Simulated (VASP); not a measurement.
CdF2: single point with PBEsol

CdF2:

```
Cd F
1.0
     0.00000    2.95833    2.95833
     2.95833    0.00000    2.95833
     2.95833    2.95833    0.00000
Cd F
1 2
Direct
  0.00000 0.00000 0.00000
  0.25000 0.25000 0.25000
  0.75000 0.75000 0.75000
```

This cell differs from its parent crystal: Hg replaced by Cd, lengths x 1.029, strained.

- Program: VASP 6.6.1
- Task: single point
- Functional: PBEsol
- Potentials or basis: VASP PAW PBE potentials, release 64 (Cd, F)
- Cutoff: 600 eV
- k mesh: 6 × 6 × 6
- Occupations: gaussian, width 0.1 eV
- Spin: no spin polarisation

- Pressure: -15.4 GPa
- Band gap on the k mesh: 2.01 eV (least direct gap 2.48 eV)

Levels at points of the mesh, in eV from the valence-band top:
| k point | band 11 | band 12 | band 13 | band 14 | band 15 | band 16 |
| --- | --- | --- | --- | --- | --- | --- |
| (0.00, 0.00, 0.00) | -0.47 | -0.47 | -0.47 | 2.01 | 11.07 | 11.07 |
| (0.50, 0.00, 0.00) | -1.05 | -0.45 | -0.45 | 5.09 | 7.99 | 11.99 |
| (0.50, 0.50, 0.00) | -0.14 | -0.05 | -0.05 | 5.73 | 8.07 | 11.09 |

Wall time 36 s on 1 thread of Intel Xeon 8259CL (shared host), peak memory 0.2 GiB.

Caveat: the cell differs from its parent crystal (Hg replaced by Cd, lengths x 1.029, strained); the cell stands under tension; the PAW data sets were made with another functional, which shifts forces and pressure a little. A k mesh can miss the band edges.
